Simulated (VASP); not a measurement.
Set up this calculation in VASP 6.6.1, as the native input.

```
Task                   : single point
Functional             : PBE
Dispersion             : D3(BJ)
Potentials or basis    : VASP PAW PBE potentials, release 64 (O, H, Ag, F)
Cutoff                 : 520 eV
k mesh                 : 1 × 1 × 1
Occupations            : fermi-dirac, width 0.02 eV
Spin                   : no spin polarisation
Dipole correction      : no
Further INCAR settings : ALGO = Normal; EDIFF = 1e-06; NBANDS = 38
```

The structure of AgH8O4F lies in POSCAR:

```
AgH8O4F
1.0
    5.4737040000      0.0000000000      0.0000000000
    0.0000000000      5.4737040000      0.0000000000
    0.0000000000      0.0000000000      5.4737040000
O H Ag F
4 8 1 1
Direct
    0.0912910161      0.0511901995      0.1299851070
    0.2079944403      0.4809357612      0.6421611399
    0.7380011780      0.3335766786      0.5577575989
    0.4911299551     -0.0071249742      0.8742526085
   -0.0193287763     -0.0726199298      0.2019108085
    0.0574382539      0.1193707223     -0.0358989087
    0.0954563857      0.6154150827      0.5461566793
    0.1956262158      0.5689565968      0.7956221235
    0.7942702053      0.4995155018      0.4779030799
    0.5660700688      0.3824466942      0.5850151926
    0.6297015695      0.0394796650      0.7862683112
    0.3958197228      0.1300033761      0.8704708914
    0.6304323361      1.0786845617      0.2513654374
    0.8976006010      0.7171743302      0.4061052625
```

The input as run:

INCAR

```
SYSTEM = AgH8O4F
ALGO     = Normal         ! electronic algorithm
EDIFF    = 1E-6           ! SCF threshold, eV
ENCUT    = 520            ! plane-wave cutoff, eV
GGA      = PE             ! functional
GGA_COMPAT= .False.      
ISIF     = 2              ! what is computed and relaxed
ISMEAR   = -1             ! smearing method
IVDW     = 12             ! dispersion correction
LASPH    = .True.         ! aspherical terms in the spheres
LCHARG   = .True.         ! write CHGCAR
LELF     = .True.         ! ELF
LREAL    = .False.        ! projectors in reciprocal space
LVHAR    = .True.       
LWAVE    = .False.        ! write WAVECAR
NBANDS   = 38             ! bands
NELM     = 120            ! most SCF steps
PREC     = Accurate       ! precision mode
SIGMA    = 0.02           ! smearing width, eV
```

KPOINTS

```
k-points
0
Gamma
  1 1 1
  0 0 0
```

Potentials or basis: VASP PAW PBE potentials, release 64 (O, H, Ag, F).

Launch:

```bash
$ cat potpaw_PBE.64/O/POTCAR potpaw_PBE.64/H/POTCAR potpaw_PBE.64/Ag/POTCAR potpaw_PBE.64/F/POTCAR > POTCAR
$ mpirun -np 1 vasp_gam > vasp.out
```

It gave:

- Pressure: 2.0 GPa
- Largest force: 3.708 eV/Å
- Dispersion energy per atom: -0.049 eV

Caveat: the k points lie up to 1.15 Å⁻¹ apart, too coarse for converged energies, forces and pressures; the atoms stand as in a frame of molecular dynamics.

Wall time 20 s on 1 thread of Intel(R) Xeon(R) Processor (Emerald Rapids), on a shared host, peak memory 0.25 GiB.
